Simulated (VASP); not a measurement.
**MgSe: single point with r2SCAN**

Crystal: MgSe.

```
Se Mg
1.0
     0.00000    2.72550    2.72550
     2.72550    0.00000    2.72550
     2.72550    2.72550    0.00000
Se Mg
1 1
Direct
  0.50000 0.50000 0.50000
  0.00000 0.00000 0.00000
```

```json
{
 "Program": "VASP 6.6.1",
 "Task": "single point",
 "Functional": "r2SCAN",
 "Potentials or basis": "VASP PAW PBE potentials, release 64 (Se, Mg)",
 "Cutoff": "660 eV",
 "k mesh": "8 × 8 × 8",
 "Occupations": "fermi-dirac, width 0.05 eV",
 "Spin": "no spin polarisation",
 "Dipole correction": "no",
 "Further INCAR settings": "ALGO = Normal; EDIFF = 1e-06; NBANDS = 11"
}
```

```yaml
Pressure: 0.5 GPa
Band_gap_on_the_k_mesh: 2.46 eV, indirect (least direct gap 3.50 eV)
```

Levels at points of the mesh, in eV from the valence-band top:
```csv
k point,band 1,band 2,band 3,band 4,band 5,band 6,band 7,band 8,band 9
"(0.00, 0.00, 0.00)",-13.39,0.00,0.00,0.00,3.50,8.03,8.03,8.03,10.57
"(0.50, 0.00, 0.00)",-12.23,-4.98,-0.61,-0.61,4.52,6.71,6.71,9.67,12.52
"(0.50, 0.50, 0.00)",-11.89,-4.32,-1.82,-1.82,2.46,4.53,12.86,13.29,13.30
```

Wall time 52 s on 1 thread of Intel Xeon 6975P-C, with other jobs on the host, peak memory 0.19 GiB.

Caveat: the PAW data sets were made with another functional, which shifts forces and pressure a little. r2SCAN opens gaps a little over a GGA but as a rule still falls short of measured ones.
